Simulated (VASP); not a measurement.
Crystal: Ta2H.

```
Ta H
1.0
     3.37244    0.00000    0.00000
     0.00000    3.37244    0.00000
     0.00000    0.00000    3.41011
Ta H
2 1
Direct
  0.50000 0.00000 0.74132
  0.00000 0.50000 0.25868
  0.00000 0.00000 0.00000
```

| Item | Value |
| --- | --- |
| Program | VASP 6.6.1 |
| Task | relaxation of volume and atoms at fixed shape |
| Functional | PBEsol |
| Potentials or basis | VASP PAW PBE potentials, release 64 (Ta_pv, H) |
| Cutoff | 600 eV |
| k mesh | 12 × 12 × 12 |
| Occupations | gaussian, width 0.05 eV |
| Spin | no spin polarisation |

At the start: pressure -4.1 GPa; volume 12.93 Å³/atom.

How do energy, volume and symmetry change on relaxing?

Over 5 steps the energy falls by 3.3 meV/atom and the volume is 12.68 Å³/atom (-1.9 %); space group P-4m2 (No. 115, to 0.1 Å) before and after.

Step by step:
| step | energy change (eV) | largest force (eV/Å) | pressure (GPa) | volume (Å³) |
| --- | --- | --- | --- | --- |
| 1 | 0.0000 | 0.0935 | -4.06 | 38.78 |
| 2 | 0.0115 | 0.0176 | 6.47 | 36.97 |
| 3 | -0.0096 | 0.0671 | 0.01 | 38.05 |
| 4 | -0.0096 | 0.0665 | 0.07 | 38.04 |
| 5 | -0.0098 | 0.0015 | 0.04 | 38.04 |

Final structure:
```yaml
crystal:
  lattice:
    - [3.35077, 0.00000, 0.00000]
    - [0.00000, 3.35077, 0.00000]
    - [0.00000, 0.00000, 3.38819]
  atoms:
    - { symbol: Ta, position: [0.50000, 0.00000, 0.73994] }
    - { symbol: Ta, position: [0.00000, 0.50000, 0.26006] }
    - { symbol: H, position: [0.00000, 0.00000, 0.00000] }
```

Caveat: the PAW data sets were made with another functional, which shifts forces and pressure a little.

The PBEsol cell relaxation behind this (3 atoms in its input) needed 3.4 min of wall time on one MPI rank of Intel Xeon Platinum 8488C (Sapphire Rapids). Launch command: `mpirun -np 1 vasp_std > vasp.out`. The host was shared with other jobs.
